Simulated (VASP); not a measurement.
# Ga4Sb3As (R3m) in VASP: single point with PBE

Aim: the single point of Ga4Sb3As with PBE.

Program: VASP 6.6.1. These are calculated values, not measurements. Logs are shortened: lines on timing, memory, paths and dates and some standing lists are left out, and cuts for length are marked.

## Step 1: The cell of the first run

Symmetry: R3m, No. 160, trigonal system. The conventional cell has a = 4.406 Å, b = 4.406 Å, c = 43.036 Å, α = 90.00°, β = 90.00°, γ = 120.00°. Within 3.4 Å of As (site symmetry 3m) lie 4 Ga at 2.54 to 2.65 Å. Within 3.6 Å of Sb (site symmetry 3m) lie 4 Ga at 2.71 to 2.75 Å. Sb (site symmetry 3m) has 4 Ga at 2.72 to 2.74 Å within 3.6 Å. Sb (site symmetry 3m) has 4 Ga at 2.72 to 2.73 Å within 3.6 Å. Ga (site symmetry 3m) has 3 As at 2.65 Å and 1 Sb at 2.75 Å within 3.5 Å. Within 3.6 Å of Ga (site symmetry 3m) lie 4 Sb at 2.71 to 2.74 Å. Ga (site symmetry 3m) has 4 Sb at 2.72 to 2.73 Å within 3.6 Å. Within 3.4 Å of Ga (site symmetry 3m) lie 1 As at 2.54 Å and 3 Sb at 2.72 Å.

## Step 2: Single point, PBE (30.15 Å³/atom)

INCAR

```
  PREC = Accurate
  ENCUT = 520
  EDIFF = 1E-6
  ISMEAR = -1
  SIGMA = 0.02
  LREAL = False
  LASPH = True
  NELM = 80
  ALGO = Normal
  ISIF = 2
  LWAVE = False
  LCHARG = True
  GGA = PE
  LELF = True
  LVHAR = True
  NBANDS = 46
```

KPOINTS

```
Automatic mesh
0
Gamma
  6 6 6
```

POSCAR

```
Ga4Sb3As
1.0
    2.2031068219      1.2719643167     14.3454952475
   -2.2031068219      1.2719643167     14.3454952475
    0.0000000000     -2.5439286333     14.3454952475
As Sb Ga
1 3 4
Direct
    0.0000818740      0.0000818740      0.0000818740
    0.7477573064      0.7477573064      0.7477573064
    0.4999713400      0.4999713400      0.4999713400
    0.2522199726      0.2522199726      0.2522199726
    0.6837465161      0.6837465161      0.6837465161
    0.4363900533      0.4363900533      0.4363900533
    0.1887753548      0.1887753548      0.1887753548
    0.9410575829      0.9410575829      0.9410575829
```

Potentials or basis: VASP PAW PBE potentials, release 64 (As, Sb, Ga_d).

Command:

```
$ cat potpaw_PBE.64/As/POTCAR potpaw_PBE.64/Sb/POTCAR potpaw_PBE.64/Ga_d/POTCAR > POTCAR
$ mpirun -np 1 vasp_std > vasp.out
```

OUTCAR:

```text
PREC = Accurate
   ENCUT = 520
   EDIFF = 1E-6
   ISMEAR = -1
   LREAL = False
   LASPH = True
   NELM = 80
   ISIF = 2
   GGA = PE

 ion  position               nearest neighbor table
   1  0.000  0.000  0.000-   8 2.54   5 2.65   5 2.65   5 2.65
   2  0.748  0.748  0.748-   6 2.71   6 2.71   6 2.71   5 2.75
   3  0.500  0.500  0.500-   7 2.72   7 2.72   7 2.72   6 2.74
   4  0.252  0.252  0.252-   8 2.72   8 2.72   8 2.72   7 2.73
   5  0.684  0.684  0.684-   1 2.65   1 2.65   1 2.65   2 2.75
   6  0.436  0.436  0.436-   2 2.71   2 2.71   2 2.71   3 2.74
   7  0.189  0.189  0.189-   3 2.72   3 2.72   3 2.72   4 2.73
   8  0.941  0.941  0.941-   1 2.54   4 2.72   4 2.72   4 2.72

  LATTYP: Found a trigonal (rhomboedric) cell.
 ALAT       =    14.5693104431
 COS(alpha) =     0.9542676929

  Lattice vectors:

 A1 = (   2.2031068219,   1.2719643167,  14.3454952475)
 A2 = (  -2.2031068219,   1.2719643167,  14.3454952475)
 A3 = (   0.0000000000,  -2.5439286333,  14.3454952475)

Analysis of symmetry for initial positions (statically):
=====================================================================
 Subroutine PRICEL returns:
 Original cell was already a primitive cell.

 Routine SETGRP: Setting up the symmetry group for a
 trigonal (rhombohedral) supercell.

 Subroutine GETGRP returns: Found  6 space group operations
 (whereof  6 operations were pure point group operations)
 out of a pool of 12 trial point group operations.

The static configuration has the point symmetry C_3v.

Analysis of symmetry for dynamics (positions and initial velocities):
=====================================================================
 Subroutine PRICEL returns:
 Original cell was already a primitive cell.

 Routine SETGRP: Setting up the symmetry group for a
 trigonal (rhombohedral) supercell.

 Subroutine GETGRP returns: Found  6 space group operations
 (whereof  6 operations were pure point group operations)
 out of a pool of 12 trial point group operations.

The dynamic configuration has the point symmetry C_3v.

 Subroutine INISYM returns: Found  6 space group operations
 (whereof  6 operations are pure point group operations),
 and found     1 'primitive' translations

----------------------------------------------------------------------------------------

                                     Primitive cell

  volume of cell :     241.2000

  direct lattice vectors                    reciprocal lattice vectors
     2.203106822  1.271964317 14.345495248     0.226952227  0.131030929  0.023236098
    -2.203106822  1.271964317 14.345495248    -0.226952227  0.131030929  0.023236098
     0.000000000 -2.543928633 14.345495248     0.000000000 -0.262061859  0.023236098

  length of vectors
    14.569310443 14.569310443 14.569310443     0.263089974  0.263089974  0.263089974

  position of ions in fractional coordinates (direct lattice)
     0.000081874  0.000081874  0.000081874
     0.747757306  0.747757306  0.747757306
     0.499971340  0.499971340  0.499971340
     0.252219973  0.252219973  0.252219973
     0.683746516  0.683746516  0.683746516
     0.436390053  0.436390053  0.436390053
     0.188775355  0.188775355  0.188775355
     0.941057583  0.941057583  0.941057583

  ion indices of the primitive-cell ions
   primitive index   ion index
                 1           1
                 2           2
                 3           3
                 4           4
                 5           5
                 6           6
                 7           7
                 8           8

----------------------------------------------------------------------------------------

 KPOINTS: Automatic mesh

Automatic generation of k-mesh.
 Grid dimensions read from file:
 generate k-points for:    6    6    6

 Generating k-lattice:

  Cartesian coordinates                     Fractional coordinates (reciprocal lattice)
     0.037825371  0.021838488  0.003872683     0.166666667 -0.000000000  0.000000000
    -0.037825371  0.021838488  0.003872683    -0.000000000  0.166666667  0.000000000
     0.000000000 -0.043676976  0.003872683     0.000000000  0.000000000  0.166666667

  Length of vectors
     0.043848329  0.043848329  0.043848329

  Shift w.r.t. Gamma in fractional coordinates (k-lattice)
     0.000000000  0.000000000  0.000000000

 Subroutine IBZKPT returns following result:
 ===========================================

 Found     32 irreducible k-points:

 Following reciprocal coordinates:
            Coordinates               Weight
  0.000000  0.000000  0.000000      1.000000
  0.166667 -0.000000  0.000000      6.000000
  0.333333 -0.000000  0.000000      6.000000
  0.500000 -0.000000  0.000000      3.000000
  0.166667  0.166667  0.000000      6.000000
  0.333333  0.166667  0.000000     12.000000
[... 16 lines left out ...]
  0.500000  0.500000  0.166667      6.000000
 -0.333333  0.500000  0.166667     12.000000
 [... further k-points ...]
   k-points           NKPTS =     32   k-points in BZ     NKDIM =     32   number of bands    NBANDS=     46
   number of dos      NEDOS =    301   number of ions     NIONS =      8
   total plane-waves  NPLWV = ******
   dimension x,y,z NGX =   108 NGY =  108 NGZ =  108
   dimension x,y,z NGXF=   216 NGYF=  216 NGZF=  216
   ions per type =               1   3   4
   NGX,Y,Z   is equivalent  to a cutoff of  12.32, 12.32, 12.32 a.u.
   NGXF,Y,Z  is equivalent  to a cutoff of  24.65, 24.65, 24.65 a.u.
 SYSTEM =  unknown system
   PREC   = accura    normal or accurate (medium, high low for compatibility)
   ISTART =      0    job   : 0-new  1-cont  2-samecut
   ICHARG =      2    charge: 1-file 2-atom 10-const
   ISPIN  =      1    spin polarized calculation?
   LNONCOLLINEAR =      F non collinear calculations
   LSORBIT =      F    spin-orbit coupling
   LASPH  =      T    aspherical Exc in radial PAW
   ENCUT  =  520.0 eV  38.22 Ry    6.18 a.u.  27.09 27.09 27.09*2*pi/ulx,y,z
   NELM   =     80;   NELMIN=  2; NELMDL= -5     # of ELM steps
   EDIFF  = 0.1E-05   stopping-criterion for ELM
   LREAL  =      F    real-space projection
   EDIFFG = 0.1E-04   stopping-criterion for IOM
   NSW    =      0    number of steps for IOM
   IBRION =     -1    ionic relax: 0-MD 1-quasi-New 2-CG
   NFREE  =      0    steps in history (QN), initial steepest desc. (CG)
   ISIF   =      2    stress and relaxation
   ISYM   =      2    0-nonsym 1-usesym 2-fastsym
   POTIM  = 0.5000    time-step for ionic-motion
   TEBEG  =    0.0;   TEEND  =   0.0 temperature during run
   PSTRESS=    0.0 pullay stress
   NELECT =      72.0000    total number of electrons
   NUPDOWN=      -1.0000    fix difference up-down
   EMIN   =  10.00;   EMAX   =-10.00  energy-range for DOS
   EFERMI =   0.00;   METHOD = LEGACY
   ISMEAR =    -1;   SIGMA  =   0.02  broadening in eV -4-tet -1-fermi 0-gaus
   EFERMI_NEDOS =   21; number of points for ismear=-14 and -15
   IALGO  =     38    algorithm
   IMIX   =      4    mixing-type and parameters
     AMIX     =   0.40;   BMIX     =  1.00
     AMIX_MAG =   1.60;   BMIX_MAG =  1.00
  volume/ion in A,a.u.               =      30.15       203.46
  Fermi-wavevector in a.u.,A,eV,Ry     =   1.094107  2.067563 16.287136  1.197071
  Thomas-Fermi vector in A             =   2.230406
   LORBIT       =      0    0 simple, 1 ext, 2 COOP (PROOUT), +10 PAW based schemes
   GGA     = PE    functional components
   LHFCALC =     F    Hartree Fock is set to
   AEXX    =    0.0000 exact exchange contribution
   IVDW    =     0    specifies the selected vdW correction
   LEPSILON=     F    determine dielectric tensor
   LRPA    =     F    only Hartree local field effects (RPA)
 non-spin polarized calculation
  energy-cutoff  :      520.00
  volume of cell :      241.20
 maximum number of plane-waves:      6527
   NGX = 55   NGY = 55   NGZ = 55

 number of electron      72.0000000 magnetization

 Free energy of the ion-electron system (eV)
  ---------------------------------------------------
  ext. energy  EPLUGINS =         0.00000000
  ---------------------------------------------------
  free energy    TOTEN  =       -30.06189981 eV

  energy without entropy =      -30.06101791  energy(sigma->0) =      -30.06145886

 E-fermi :   3.7138     XC(G=0):  -8.7388

 val. band max:        3.6863805772   @ k =   0.3333   0.3333   0.3333
 cond. band min:       3.7433065187   @ k =   0.1667   0.1667   0.1667
 fundamental gap:      0.0569259415
 Fermi energy:         3.7137542391

 k-point     1 :       0.0000    0.0000    0.0000
  band No.  band energies     occupation
      1     -11.2949      2.00000
      2     -11.2690      2.00000
      3     -11.2690      2.00000
      4     -11.2404      2.00000
      5     -11.2404      2.00000
      6     -11.1427      2.00000
[... 38 lines left out ...]
     45       7.3913      0.00000
     46       7.4754      0.00000

 k-point     2 :       0.1667   -0.0000    0.0000
  band No.  band energies     occupation
      1     -11.2954      2.00000
      2     -11.2718      2.00000
      3     -11.2663      2.00000
      4     -11.2415      2.00000
      5     -11.2399      2.00000
      6     -11.1464      2.00000
[... 38 lines left out ...]
     45       7.5780      0.00000
     46       7.6002      0.00000

 k-point     3 :       0.3333   -0.0000    0.0000
  band No.  band energies     occupation
      1     -11.2997      2.00000
      2     -11.2741      2.00000
      3     -11.2616      2.00000
      4     -11.2434      2.00000
      5     -11.2383      2.00000
      6     -11.1544      2.00000
[... 1018 lines left out ...]
     45       8.5170      0.00000
     46       8.7697      0.00000

 k-point    24 :      -0.3333    0.5000    0.1667
  band No.  band energies     occupation
      1     -11.3010      2.00000
      2     -11.2751      2.00000
      3     -11.2604      2.00000
      4     -11.2434      2.00000
      5     -11.2384      2.00000
      6     -11.1568      2.00000
[... 38 lines left out ...]
     45       8.0977      0.00000
     46       8.2796      0.00000

 [... further k-points ...]

------------------------ aborting loop because EDIFF is reached ----------------------------------------

  FORCE on cell =-STRESS in cart. coord.  units (eV):
  Direction    XX          YY          ZZ          XY          YZ          ZX
  --------------------------------------------------------------------------------------
  -------------------------------------------------------------------------------------
  Total       -3.5262655     -3.5262655     -3.5610776      0.0000000     -0.0000000      0.0000000
  in kB      -23.4233126    -23.4233126    -23.6545528      0.0000000     -0.0000000      0.0000000
  external PRESSURE =     -23.5003927 kB  Pullay stress =       0.0000000 kB

 VOLUME and BASIS-vectors are now :
 -----------------------------------------------------------------------------
  energy-cutoff  :      520.00
  volume of cell :      241.20
      direct lattice vectors                 reciprocal lattice vectors
     2.203106822  1.271964317 14.345495248     0.226952227  0.131030929  0.023236098
    -2.203106822  1.271964317 14.345495248    -0.226952227  0.131030929  0.023236098
     0.000000000 -2.543928633 14.345495248     0.000000000 -0.262061859  0.023236098

 POSITION                                       TOTAL-FORCE (eV/Angst)
 -----------------------------------------------------------------------------------
      0.00000      0.00000      0.00352         0.000000     -0.000000     -0.084535
      0.00000      0.00000     32.18085         0.000000      0.000000      0.036076
      0.00000      0.00000     21.51701         0.000000      0.000000      0.026824
      0.00000      0.00000     10.85466         0.000000      0.000000      0.022277
      0.00000      0.00000     29.42605         0.000000      0.000000      0.042854
      0.00000      0.00000     18.78069         0.000000     -0.000000     -0.029447
      0.00000      0.00000      8.12423         0.000000     -0.000000     -0.021397
      0.00000      0.00000     40.49981         0.000000      0.000000      0.007348
 -----------------------------------------------------------------------------------
    total drift:                               -0.000000     -0.000000     -0.000924

  FREE ENERGIE OF THE ION-ELECTRON SYSTEM (eV)
  ---------------------------------------------------
  free  energy   TOTEN  =       -30.0618998134 eV

  energy  without entropy=      -30.0610179066  energy(sigma->0) =      -30.06145886
```

Run time: 47 min. Hardware: 1 thread of Intel Xeon 6975P-C (Granite Rapids), shared host; peak memory 2.1 GiB.

Results:

| Item | Value |
| --- | --- |
| Free energy | -30.0619 eV |
| Pressure | -2.4 GPa |
| Largest force | 0.085 eV/Å |
| Band gap on the k mesh | zero (bands 36 and 37 overlap by 0.12 eV) |

Forces on the atoms (eV/Å):
```
As   0.000  0.000 -0.085
Sb   0.000  0.000  0.036
Sb   0.000  0.000  0.027
Sb   0.000  0.000  0.022
Ga   0.000  0.000  0.043
Ga   0.000  0.000 -0.029
Ga   0.000  0.000 -0.021
Ga   0.000  0.000  0.007
```

Caveat: semilocal functionals underestimate gaps, so a narrow gap can read as zero; spin-orbit coupling is left out, which moves the levels of the heavy elements.
